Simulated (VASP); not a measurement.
# NbTe (P-6m2) in VASP: notebook, part 2 of 2

VASP 6.6.1. The steps go on from the part before.

## 3. Single point, PBE

Contents of INCAR:

```
ALGO = Normal
EDIFF = 1E-6
ENCUT = 520
GGA = PE
ISIF = 2
ISMEAR = 0
LASPH = T
LCHARG = T
LELF = T
LREAL = F
LVHAR = T
LWAVE = F
NBANDS = 16
NELM = 80
PREC = Accurate
SIGMA = 0.05
```

Contents of KPOINTS:

```
k-points
0
Gamma
  7 7 6
```

Contents of POSCAR:

```
NbTe
1.0
    3.7029743866      0.0000000000      0.0000000000
   -1.8514871933      3.2068698884      0.0000000000
    0.0000000000      0.0000000000      3.6942110000
Te Nb
1 1
Direct
    0.6666666667      0.3333333333      0.0000000000
    0.0000000000      0.0000000000      0.5000000000
```

Potentials or basis: VASP PAW PBE potentials, release 64 (Te, Nb_sv).

Started as:

```
$ cat potpaw_PBE.64/Te/POTCAR potpaw_PBE.64/Nb_sv/POTCAR > POTCAR
$ mpirun -np 1 vasp_std > vasp.out
```

OUTCAR:

```text
EDIFF = 1E-6
   ENCUT = 520
   GGA = PE
   ISIF = 2
   ISMEAR = 0
   LASPH = T
   LREAL = F
   NELM = 80
   PREC = Accurate

 ion  position               nearest neighbor table
   1  0.667  0.333  0.000-   2 2.83   2 2.83   2 2.83   2 2.83   2 2.83   2 2.83
   2  0.000  0.000  0.500-   1 2.83   1 2.83   1 2.83   1 2.83   1 2.83   1 2.83

  LATTYP: Found a hexagonal cell.
 ALAT       =     3.7029743866
 C/A-ratio  =     0.9976334196

  Lattice vectors:

 A1 = (   3.7029743866,   0.0000000000,   0.0000000000)
 A2 = (  -1.8514871933,   3.2068698884,   0.0000000000)
 A3 = (   0.0000000000,   0.0000000000,   3.6942110000)

Analysis of symmetry for initial positions (statically):
=====================================================================
 Subroutine PRICEL returns:
 Original cell was already a primitive cell.

 Routine SETGRP: Setting up the symmetry group for a
 hexagonal supercell.

[... 156 lines left out ...]

 number of electron      18.9999998 magnetization

 Free energy of the ion-electron system (eV)
  ---------------------------------------------------
  ext. energy  EPLUGINS =         0.00000000
  ---------------------------------------------------
  free energy    TOTEN  =       -13.63009501 eV

  energy without entropy =      -13.62829131  energy(sigma->0) =      -13.62919316

 E-fermi :  10.9695     XC(G=0): -11.2769

 val. band max:       10.9534759578   @ k =   0.2857  -0.0000   0.0000
 cond. band min:      10.9954835244   @ k =   0.2857  -0.0000   0.3333
 fundamental gap:      0.0420075666
 Fermi energy:        10.9694504526

 k-point     1 :       0.0000    0.0000    0.0000
  band No.  band energies     occupation
      1     -44.5626      2.00000
      2     -20.7563      2.00000
      3     -20.5641      2.00000
      4     -20.5641      2.00000
      5      -3.2135      2.00000
      6       7.8810      2.00000
[... 433 lines left out ...]
      3     -20.6581      2.00000
      4     -20.6211      2.00000
      5      -1.1718      2.00000
      6       4.9891      2.00000
[... 8 lines left out ...]
     15      16.3917      0.00000
     16      19.0810      0.00000

 [... further k-points ...]
[... 5 lines left out ...]
  --------------------------------------------------------------------------------------
  -------------------------------------------------------------------------------------
  Total       -0.2807606     -0.2807606     -0.1259254     -0.0000000     -0.0000000      0.0000000
  in kB      -10.2539931    -10.2539931     -4.5990700     -0.0000000     -0.0000000      0.0000000
  external PRESSURE =      -8.3690187 kB  Pullay stress =       0.0000000 kB

 VOLUME and BASIS-vectors are now :
 -----------------------------------------------------------------------------
  energy-cutoff  :      520.00
  volume of cell :       43.87
      direct lattice vectors                 reciprocal lattice vectors
     3.702974387  0.000000000  0.000000000     0.270053178  0.155915275  0.000000000
    -1.851487193  3.206869888  0.000000000     0.000000000  0.311830550  0.000000000
     0.000000000  0.000000000  3.694211000     0.000000000  0.000000000  0.270693796

 POSITION                                       TOTAL-FORCE (eV/Angst)
 -----------------------------------------------------------------------------------
      1.85149      1.06896      0.00000         0.000000     -0.000000      0.000000
      0.00000      0.00000      1.84711        -0.000000      0.000000      0.000000
 -----------------------------------------------------------------------------------
    total drift:                               -0.000000      0.000000     -0.000000

  FREE ENERGIE OF THE ION-ELECTRON SYSTEM (eV)
  ---------------------------------------------------
  free  energy   TOTEN  =       -13.6300950057 eV

  energy  without entropy=      -13.6282913063  energy(sigma->0) =      -13.62919316
```

Wall time 20 s (1 thread of Intel Xeon Platinum 8259CL at 2.50GHz (Skylake/Cascade Lake), shared host); peak memory 0.17 GiB.

Results:

```
Free energy            : -13.6301 eV
Pressure               : -0.8 GPa
Band gap on the k mesh : zero (an odd number of electrons rules out a gap without spin polarisation)
```

Levels at points of the mesh, in eV from the Fermi level:
```tsv
k point	band 6	band 7	band 8	band 9	band 10	band 11	band 12	band 13	band 14	band 15
(0.00, 0.00, 0.00)	-3.09	-3.09	-2.93	-2.28	0.19	0.19	2.50	2.50	2.92	5.98
(0.00, 0.00, 0.50)	-7.47	-2.55	-2.55	-0.91	-0.91	0.73	1.71	1.71	5.34	6.13
```

Caveat: spin-orbit coupling is left out, which moves the levels of the heavy elements; an odd number of electrons without spin polarisation forces a metal; a magnetic or distorted state may lie lower.

## 4. Single point, PBE

Contents of INCAR:

```
SYSTEM = NbTe
ALGO = Normal ; EDIFF = 1E-7
ENCUT = 520 ; GGA = PE
ISIF = 2 ; ISMEAR = 0
LASPH = .TRUE. ; LCHARG = .FALSE.
LREAL = .FALSE. ; LWAVE = .FALSE.
NBANDS = 16 ; NELM = 80
PREC = Accurate ; SIGMA = 0.05
```

Contents of KPOINTS:

```
k-points
0
G
  7 7 6
  0 0 0
```

POSCAR is that of step 3.

Potentials or basis: VASP PAW PBE potentials, release 64 (Te, Nb_sv).

Started as:

```
$ cat potpaw_PBE.64/Te/POTCAR potpaw_PBE.64/Nb_sv/POTCAR > POTCAR
$ mpirun -np 1 vasp_std > vasp.out
```

OUTCAR:

```text
SYSTEM = NbTe
   EDIFF = 1E-7
   ENCUT = 520
   GGA = PE
   ISIF = 2
   ISMEAR = 0
   LASPH = .TRUE.
   LREAL = .FALSE.
   NELM = 80
   PREC = Accurate

 ion  position               nearest neighbor table
   1  0.667  0.333  0.000-   2 2.83   2 2.83   2 2.83   2 2.83   2 2.83   2 2.83
   2  0.000  0.000  0.500-   1 2.83   1 2.83   1 2.83   1 2.83   1 2.83   1 2.83

  LATTYP: Found a hexagonal cell.
 ALAT       =     3.7029743866
 C/A-ratio  =     0.9976334196

  Lattice vectors:

 A1 = (   3.7029743866,   0.0000000000,   0.0000000000)
 A2 = (  -1.8514871933,   3.2068698884,   0.0000000000)
 A3 = (   0.0000000000,   0.0000000000,   3.6942110000)

Analysis of symmetry for initial positions (statically):
=====================================================================
 Subroutine PRICEL returns:
 Original cell was already a primitive cell.

 Routine SETGRP: Setting up the symmetry group for a
 hexagonal supercell.

 Subroutine GETGRP returns: Found 12 space group operations
 (whereof 12 operations were pure point group operations)
 out of a pool of 24 trial point group operations.

The static configuration has the point symmetry D_3h.

Analysis of symmetry for dynamics (positions and initial velocities):
=====================================================================
 Subroutine PRICEL returns:
 Original cell was already a primitive cell.

 Routine SETGRP: Setting up the symmetry group for a
 hexagonal supercell.

 Subroutine GETGRP returns: Found 12 space group operations
 (whereof 12 operations were pure point group operations)
 out of a pool of 24 trial point group operations.

The dynamic configuration has the point symmetry D_3h.

 Subroutine INISYM returns: Found 12 space group operations
 (whereof 12 operations are pure point group operations),
 and found     1 'primitive' translations

----------------------------------------------------------------------------------------

                                     Primitive cell

  volume of cell :      43.8686

  direct lattice vectors                    reciprocal lattice vectors
     3.702974387  0.000000000  0.000000000     0.270053178  0.155915275  0.000000000
    -1.851487193  3.206869888  0.000000000     0.000000000  0.311830550  0.000000000
     0.000000000  0.000000000  3.694211000     0.000000000  0.000000000  0.270693796

  length of vectors
     3.702974387  3.702974387  3.694211000     0.311830550  0.311830550  0.270693796

  position of ions in fractional coordinates (direct lattice)
     0.666666667  0.333333333  0.000000000
     0.000000000  0.000000000  0.500000000

  ion indices of the primitive-cell ions
   primitive index   ion index
                 1           1
                 2           2

----------------------------------------------------------------------------------------

 KPOINTS: k-points

Automatic generation of k-mesh.
 Grid dimensions read from file:
 generate k-points for:    7    7    6

 Generating k-lattice:

  Cartesian coordinates                     Fractional coordinates (reciprocal lattice)
     0.038579025  0.022273611  0.000000000     0.142857143  0.000000000  0.000000000
     0.000000000  0.044547221  0.000000000     0.000000000  0.142857143  0.000000000
     0.000000000  0.000000000  0.045115633     0.000000000  0.000000000  0.166666667

  Length of vectors
     0.044547221  0.044547221  0.045115633

  Shift w.r.t. Gamma in fractional coordinates (k-lattice)
     0.000000000  0.000000000  0.000000000

 Subroutine IBZKPT returns following result:
 ===========================================

 Found     32 irreducible k-points:

 Following reciprocal coordinates:
            Coordinates               Weight
  0.000000  0.000000  0.000000      1.000000
  0.142857 -0.000000  0.000000      6.000000
  0.285714 -0.000000  0.000000      6.000000
  0.428571  0.000000  0.000000      6.000000
  0.142857  0.142857  0.000000      6.000000
  0.285714  0.142857  0.000000     12.000000
[... 16 lines left out ...]
  0.428571  0.142857  0.333333     12.000000
  0.285714  0.285714  0.333333     12.000000
 [... further k-points ...]
   k-points           NKPTS =     32   k-points in BZ     NKDIM =     32   number of bands    NBANDS=     16
   number of dos      NEDOS =    301   number of ions     NIONS =      2
   total plane-waves  NPLWV =  21952
   dimension x,y,z NGX =    28 NGY =   28 NGZ =   28
   dimension x,y,z NGXF=    56 NGYF=   56 NGZF=   56
   ions per type =               1   1
   NGX,Y,Z   is equivalent  to a cutoff of  12.57, 12.57, 12.60 a.u.
   NGXF,Y,Z  is equivalent  to a cutoff of  25.14, 25.14, 25.20 a.u.
 SYSTEM =  NbTe
   PREC   = accura    normal or accurate (medium, high low for compatibility)
   ISTART =      0    job   : 0-new  1-cont  2-samecut
   ICHARG =      2    charge: 1-file 2-atom 10-const
   ISPIN  =      1    spin polarized calculation?
   LNONCOLLINEAR =      F non collinear calculations
   LSORBIT =      F    spin-orbit coupling
   LASPH  =      T    aspherical Exc in radial PAW
   ENCUT  =  520.0 eV  38.22 Ry    6.18 a.u.   6.89  6.89  6.87*2*pi/ulx,y,z
   NELM   =     80;   NELMIN=  2; NELMDL= -5     # of ELM steps
   EDIFF  = 0.1E-06   stopping-criterion for ELM
   LREAL  =      F    real-space projection
   EDIFFG = 0.1E-05   stopping-criterion for IOM
   NSW    =      0    number of steps for IOM
   IBRION =     -1    ionic relax: 0-MD 1-quasi-New 2-CG
   NFREE  =      0    steps in history (QN), initial steepest desc. (CG)
   ISIF   =      2    stress and relaxation
   ISYM   =      2    0-nonsym 1-usesym 2-fastsym
   POTIM  = 0.5000    time-step for ionic-motion
   TEBEG  =    0.0;   TEEND  =   0.0 temperature during run
   PSTRESS=    0.0 pullay stress
   NELECT =      19.0000    total number of electrons
   NUPDOWN=      -1.0000    fix difference up-down
   EMIN   =  10.00;   EMAX   =-10.00  energy-range for DOS
   EFERMI =   0.00;   METHOD = LEGACY
   ISMEAR =     0;   SIGMA  =   0.05  broadening in eV -4-tet -1-fermi 0-gaus
   EFERMI_NEDOS =   21; number of points for ismear=-14 and -15
   IALGO  =     38    algorithm
   IMIX   =      4    mixing-type and parameters
     AMIX     =   0.40;   BMIX     =  1.00
     AMIX_MAG =   1.60;   BMIX_MAG =  1.00
  volume/ion in A,a.u.               =      21.93       148.02
  Fermi-wavevector in a.u.,A,eV,Ry     =   1.238630  2.340671 20.874103  1.534203
  Thomas-Fermi vector in A             =   2.373147
   LORBIT       =      0    0 simple, 1 ext, 2 COOP (PROOUT), +10 PAW based schemes
   GGA     = PE    functional components
   LHFCALC =     F    Hartree Fock is set to
   AEXX    =    0.0000 exact exchange contribution
   IVDW    =     0    specifies the selected vdW correction
   LEPSILON=     F    determine dielectric tensor
   LRPA    =     F    only Hartree local field effects (RPA)
 non-spin polarized calculation
 Gauss-broadening in eV      SIGMA  =   0.05
  energy-cutoff  :      520.00
  volume of cell :       43.87
 maximum number of plane-waves:      1194
 NGX is ok and might be reduce to    28

 number of electron      18.9999998 magnetization

 Free energy of the ion-electron system (eV)
  ---------------------------------------------------
  ext. energy  EPLUGINS =         0.00000000
  ---------------------------------------------------
  free energy    TOTEN  =       -13.63009478 eV

  energy without entropy =      -13.62829015  energy(sigma->0) =      -13.62919246

 E-fermi :  10.9695     XC(G=0): -11.2769

 val. band max:       10.9535591712   @ k =   0.2857  -0.0000   0.0000
 cond. band min:      10.9954811181   @ k =   0.2857  -0.0000   0.3333
 fundamental gap:      0.0419219470
 Fermi energy:        10.9694776696

 k-point     1 :       0.0000    0.0000    0.0000
  band No.  band energies     occupation
      1     -44.5626      2.00000
      2     -20.7561      2.00000
      3     -20.5641      2.00000
      4     -20.5641      2.00000
      5      -3.2135      2.00000
      6       7.8810      2.00000
[... 8 lines left out ...]
     15      16.9482      0.00000
     16      18.0364      0.00000
[... 419 lines left out ...]
 k-point    24 :       0.2857    0.2857    0.3333
  band No.  band energies     occupation
      1     -44.5493      2.00000
      2     -20.8046      2.00000
      3     -20.6581      2.00000
      4     -20.6212      2.00000
      5      -1.1719      2.00000
      6       4.9892      2.00000
[... 8 lines left out ...]
     15      16.3918      0.00000
     16      19.0811      0.00000

 [... further k-points ...]
[... 5 lines left out ...]
  --------------------------------------------------------------------------------------
  -------------------------------------------------------------------------------------
  Total       -0.2823165     -0.2823165     -0.1250190      0.0000000      0.0000000      0.0000000
  in kB      -10.3108171    -10.3108171     -4.5659678      0.0000000      0.0000000      0.0000000
  external PRESSURE =      -8.3958674 kB  Pullay stress =       0.0000000 kB

 VOLUME and BASIS-vectors are now :
 -----------------------------------------------------------------------------
  energy-cutoff  :      520.00
  volume of cell :       43.87
      direct lattice vectors                 reciprocal lattice vectors
     3.702974387  0.000000000  0.000000000     0.270053178  0.155915275  0.000000000
    -1.851487193  3.206869888  0.000000000     0.000000000  0.311830550  0.000000000
     0.000000000  0.000000000  3.694211000     0.000000000  0.000000000  0.270693796

 POSITION                                       TOTAL-FORCE (eV/Angst)
 -----------------------------------------------------------------------------------
      1.85149      1.06896      0.00000        -0.000000     -0.000000      0.000000
      0.00000      0.00000      1.84711         0.000000      0.000000      0.000000
 -----------------------------------------------------------------------------------
    total drift:                               -0.000000      0.000000     -0.000000

  FREE ENERGIE OF THE ION-ELECTRON SYSTEM (eV)
  ---------------------------------------------------
  free  energy   TOTEN  =       -13.6300947751 eV

  energy  without entropy=      -13.6282901539  energy(sigma->0) =      -13.62919246
```

It took 24 s on 1 thread of Intel Xeon Platinum 8259CL at 2.50GHz (Skylake/Cascade Lake), shared host; peak memory 0.17 GiB.

Results:

```yaml
Free_energy: -13.6301 eV
Pressure: -0.8 GPa
Band_gap_on_the_k_mesh: zero (an odd number of electrons rules out a gap without spin polarisation)
```

Caveat: spin-orbit coupling is left out, which moves the levels of the heavy elements; an odd number of electrons without spin polarisation forces a metal; a magnetic or distorted state may lie lower.

The gap in the log of VASP goes by the Fermi energy; the results here count the filled bands.